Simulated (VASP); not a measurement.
Here is a VASP 6.6.1 calculation.

Contents of INCAR:

```
  ALGO = Normal
  EDIFF = 1E-6
  ENCUT = 500
  GGA = PE
  GGA_COMPAT = False
  ISIF = 2
  ISMEAR = 0
  LASPH = True
  LCHARG = False
  LREAL = False
  LWAVE = False
  NBANDS = 36
  NELM = 120
  PREC = Accurate
  SIGMA = 0.2
```

The input KPOINTS:

```
k-points
0
Gamma
  5 5 5
```

File POSCAR:

```
Mo3W
1.0
    0.0000000000      3.1686972112      3.1686972112
    3.1686972112      0.0000000000      3.1686972112
    3.1686972112      3.1686972112      0.0000000000
Mo W
3 1
Direct
    0.2500000000      0.2500000000      0.2500000000
    0.7500000000      0.7500000000      0.7500000000
    0.0000000000      0.0000000000      0.0000000000
    0.5000000000      0.5000000000      0.5000000000
```

Potentials or basis: VASP PAW PBE potentials, release 64 (Mo_sv, W_sv).

Command:

```console
$ cat potpaw_PBE.64/Mo_sv/POTCAR potpaw_PBE.64/W_sv/POTCAR > POTCAR
$ mpirun -np 1 vasp_std > vasp.out
```

Q: Predict the pressure.

A: -0.2 GPa.

Q: Predict the band gap on the k mesh.

A: Zero (bands 28 and 29 overlap by 0.27 eV).

Caveat: spin-orbit coupling is left out, which moves the levels of the heavy elements.

Time and hardware: the PBE single point behind this (4 atoms in its input) took 42 s on one MPI rank of Intel Xeon 8481C. The host was shared, so the time is rough.
